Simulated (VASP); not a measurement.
# W in VASP: single point with PBE+D3(BJ)

Aim: the single point of W with PBE+D3(BJ).

All numbers are computed with VASP 6.6.1; they aren't measurements. Logs are shortened: lines on timing, memory, paths and dates and some standing lists are left out, and cuts for length are marked.

### Step 1. The cell of the first run

The cell holds a slab with vacuum, 4 atoms: a = 2.829 Å, b = 2.829 Å, c = 28.138 Å, α = 90.00°, β = 90.00°, γ = 109.47°.

### Step 2. Single point, PBE+D3(BJ)

Input file INCAR:

```
SYSTEM = W
ALGO     = Normal         ! electronic algorithm
DIPOL    = 0.5 0.5 0.652
EDIFF    = 1E-6           ! SCF threshold, eV
ENCUT    = 400            ! plane-wave cutoff, eV
GGA      = PE             ! functional
GGA_COMPAT= .False.      
IDIPOL   = 3            
ISIF     = 2              ! what is computed and relaxed
ISMEAR   = 1              ! smearing method
IVDW     = 12             ! dispersion correction
LASPH    = .True.         ! aspherical terms in the spheres
LCHARG   = .False.        ! write CHGCAR
LDIPOL   = .True.       
LREAL    = .False.        ! projectors in reciprocal space
LWAVE    = .False.        ! write WAVECAR
NBANDS   = 36             ! bands
NELM     = 120            ! most SCF steps
NELMDL   = -8           
PREC     = Accurate       ! precision mode
SIGMA    = 0.1            ! smearing width, eV
```

Input file KPOINTS:

```
k-points
0
Gamma
  12 12 1
  0 0 0
```

Input file POSCAR:

```
W
1.0
    2.8290558087     -0.0000000079      0.0000000000
   -0.9430186104      2.6672593929      0.0000000000
    0.0000000000      0.0000000000     28.1380240159
W
4
Direct
    1.0003280483     -0.0003280483      0.5367877109
    0.5003068652      0.4996931348      0.6133045206
    0.9996381430      0.0003618570      0.6909772194
    0.4995994085      0.5004005915      0.7654950086
```

Potentials or basis: VASP PAW PBE potentials, release 64 (W_sv).

Started as:

```sh
> cat potpaw_PBE.64/W_sv/POTCAR > POTCAR
> mpirun -np 1 vasp_std > vasp.out
```

OUTCAR:

```text
SYSTEM = W
   EDIFF = 1E-6
   ENCUT = 400
   GGA = PE
   ISIF = 2
   ISMEAR = 1
   IVDW = 12
   LASPH = .True.
   LREAL = .False.
   NELM = 120
   NELMDL = -8
   PREC = Accurate
 IVDW          = 12

 ion  position               nearest neighbor table
   1  0.000  1.000  0.537-   2 2.70   2 2.70   2 3.16   2 3.16
   2  0.500  0.500  0.613-   1 2.70   1 2.70   3 2.73   3 2.73   1 3.16   1 3.16   3 3.18   3 3.18

   3  1.000  0.000  0.691-   4 2.66   4 2.66   2 2.73   2 2.73   4 3.12   4 3.12   2 3.18   2 3.18

   4  0.500  0.500  0.765-   3 2.66   3 2.66   3 3.12   3 3.12

  LATTYP: Found a base centered orthorhombic cell.
 ALAT       =     3.2667122524
 B/A-ratio  =     1.4142135708
 C/A-ratio  =     8.6135606204

  Lattice vectors:

 A1 = (   2.8290558087,  -0.0000000079,   0.0000000000)
 A2 = (  -0.9430186104,   2.6672593929,   0.0000000000)
 A3 = (   0.0000000000,   0.0000000000,  28.1380240159)

Analysis of symmetry for initial positions (statically):
=====================================================================
 Subroutine PRICEL returns:
 Original cell was already a primitive cell.

 Routine SETGRP: Setting up the symmetry group for a
 base centered orthorhombic supercell.

 Subroutine GETGRP returns: Found  2 space group operations
 (whereof  2 operations were pure point group operations)
 out of a pool of  8 trial point group operations.

The static configuration has the point symmetry C_1h.

Analysis of symmetry for dynamics (positions and initial velocities):
=====================================================================
 Subroutine PRICEL returns:
 Original cell was already a primitive cell.

 Routine SETGRP: Setting up the symmetry group for a
 base centered orthorhombic supercell.

 Subroutine GETGRP returns: Found  2 space group operations
 (whereof  2 operations were pure point group operations)
 out of a pool of  8 trial point group operations.

The dynamic configuration has the point symmetry C_1h.

 Subroutine INISYM returns: Found  2 space group operations
 (whereof  2 operations are pure point group operations),
 and found     1 'primitive' translations

----------------------------------------------------------------------------------------

                                     Primitive cell

  volume of cell :     212.3246

  direct lattice vectors                    reciprocal lattice vectors
     2.829055809 -0.000000008  0.000000000     0.353474823  0.124972223  0.000000000
    -0.943018610  2.667259393  0.000000000     0.000000001  0.374916667  0.000000000
     0.000000000  0.000000000 28.138024016     0.000000000  0.000000000  0.035539098

  length of vectors
[... 98 lines left out ...]
   NUPDOWN=      -1.0000    fix difference up-down
   EMIN   =  10.00;   EMAX   =-10.00  energy-range for DOS
   EFERMI =   0.00;   METHOD = LEGACY
   ISMEAR =     1;   SIGMA  =   0.10  broadening in eV -4-tet -1-fermi 0-gaus
   EFERMI_NEDOS =   21; number of points for ismear=-14 and -15
   IALGO  =     38    algorithm
   IMIX   =      4    mixing-type and parameters
     AMIX     =   0.40;   BMIX     =  1.00
     AMIX_MAG =   1.60;   BMIX_MAG =  1.00
  volume/ion in A,a.u.               =      53.08       358.21
  Fermi-wavevector in a.u.,A,eV,Ry     =   1.049874  1.983975 14.996837  1.102236
  Thomas-Fermi vector in A             =   2.184855
   LORBIT       =      0    0 simple, 1 ext, 2 COOP (PROOUT), +10 PAW based schemes
   GGA     = PE    functional components
   LHFCALC =     F    Hartree Fock is set to
   AEXX    =    0.0000 exact exchange contribution
   IVDW    =    12    specifies the selected vdW correction
   LEPSILON=     F    determine dielectric tensor
   LRPA    =     F    only Hartree local field effects (RPA)
 non-spin polarized calculation
 Methfessel and Paxton  Order N= 1 SIGMA  =   0.10
  energy-cutoff  :      400.00
  volume of cell :      212.32
 maximum number of plane-waves:      3915
   NGX =  9   NGY =  9   NGZ = 91

 dipolmoment           0.000000      0.000000      0.001734 electrons x Angstroem

 number of electron      55.9999996 magnetization

 dipolmoment           0.000000      0.000000     -0.002575 electrons x Angstroem

 Free energy of the ion-electron system (eV)
  ---------------------------------------------------
  ext. energy  EPLUGINS =         0.00000000
  ---------------------------------------------------
  free energy    TOTEN  =       -48.55600914 eV

  energy without entropy =      -48.55624625  energy(sigma->0) =      -48.55608818

 E-fermi :   0.1573     XC(G=0):  -4.9352

 val. band max:        0.1414646171   @ k =   0.1667   0.0833   0.0000
 cond. band min:       0.1609947068   @ k =   0.3333   0.1667   0.0000
 fundamental gap:      0.0195300897
 Fermi energy:         0.1573437167

 k-point     1 :       0.0000    0.0000    0.0000
  band No.  band energies     occupation
      1     -74.0725      2.00000
      2     -74.0088      2.00000
      3     -73.9310      2.00000
      4     -73.8890      2.00000
      5     -38.7967      2.00000
      6     -38.5059      2.00000
[... 925 lines left out ...]
     35       3.8447      0.00000
     36       4.0684      0.00000

 [... further k-points ...]

------------------------ aborting loop because EDIFF is reached ----------------------------------------

 vacuum level on the upper side and lower side of the slab       (xc-potential included)        -0.039         0.022

 Edisp (eV)   -1.89725

 E8    (eV) :    -1.0084

  FORCE on cell =-STRESS in cart. coord.  units (eV):
  Direction    XX          YY          ZZ          XY          YZ          ZX
  --------------------------------------------------------------------------------------
  -------------------------------------------------------------------------------------
  Total      -9.99619   -10.76536    -0.53369    -1.08777    -0.01127     0.01593
  in kB     -75.43013   -81.23418    -4.02718    -8.20817    -0.08502     0.12023
  external pressure =      -53.56 kB  Pullay stress =        0.00 kB

 VOLUME and BASIS-vectors are now :
 -----------------------------------------------------------------------------
  energy-cutoff  :      400.00
  volume of cell :      212.32
      direct lattice vectors                 reciprocal lattice vectors
     2.829055809 -0.000000008  0.000000000     0.353474823  0.124972223  0.000000000
    -0.943018610  2.667259393  0.000000000     0.000000001  0.374916667  0.000000000
     0.000000000  0.000000000 28.138024016     0.000000000  0.000000000  0.035539098

 POSITION                                       TOTAL-FORCE (eV/Angst)
 -----------------------------------------------------------------------------------
     -0.94178      2.66638     15.10415         0.000686     -0.000485      0.423264
      0.94418      1.33281     17.25718        -0.009067      0.006412     -0.559303
      2.82769      0.00097     19.44273         0.008856     -0.006262      0.069960
      0.94151      1.33470     21.53952        -0.000475      0.000336      0.066078
 -----------------------------------------------------------------------------------
    total drift:                               -0.000010      0.000007      0.000054

  FREE ENERGIE OF THE ION-ELECTRON SYSTEM (eV)
  ---------------------------------------------------
  free  energy   TOTEN  =       -50.4532559957 eV

  energy  without entropy=      -50.4534931025  energy(sigma->0) =      -50.45333503

 vacuum level on the upper side and lower side of the slab         4.799         4.863
```

OSZICAR:

```text
N       E                     dE             d eps       ncg     rms          rms(c)
DAV:   1     0.572256581004E+03    0.57226E+03   -0.32413E+04  3864   0.120E+03
DAV:   2    -0.293895291592E+02   -0.60165E+03   -0.59283E+03  3680   0.412E+02
DAV:   3    -0.508415651358E+02   -0.21452E+02   -0.20876E+02  3704   0.833E+01
[... 22 lines left out ...]
DAV:  26    -0.485559919160E+02   -0.15780E-04   -0.10403E-06  2128   0.413E-03    0.807E-04
DAV:  27    -0.485560031974E+02   -0.11281E-04   -0.32837E-07  2108   0.208E-03    0.542E-04
DAV:  28    -0.485560075389E+02   -0.43415E-05   -0.16450E-07  1948   0.175E-03    0.203E-04
DAV:  29    -0.485560086857E+02   -0.11468E-05   -0.27813E-08  1792   0.796E-04    0.328E-04
DAV:  30    -0.485560091428E+02   -0.45712E-06   -0.16403E-08  1756   0.398E-04
   1 F= -.50453256E+02 E0= -.50453335E+02  d E =0.237107E-03
```

stdout:

```text
POSCAR found type information on POSCAR W
 POSCAR found :  1 types and       4 ions
 scaLAPACK will be used
 LDA part: xc-table for (Slater+PW92), standard interpolation
 POSCAR, INCAR and KPOINTS ok, starting setup
 FFT: planning ... GRIDC
 FFT: planning ... GRID_SOFT
 FFT: planning ... GRID
 WAVECAR not read
 entering main loop
```

Wall time 7.3 min (1 thread of Intel Xeon 8481C, shared host); peak memory 0.34 GiB.

Results:

* Free energy: -50.4533 eV
* Largest force: 0.559 eV/Å
* Band gap on the k mesh: zero (bands 28 and 29 overlap by 1.74 eV)
* Dispersion energy per atom: -0.474 eV

Forces in eV/Å, atoms in the order of the input:
```
W    0.001  0.000  0.423
W   -0.009  0.006 -0.559
W    0.009 -0.006  0.070
W    0.000  0.000  0.066
```

Caveat: spin-orbit coupling is left out, which moves the levels of the heavy elements.
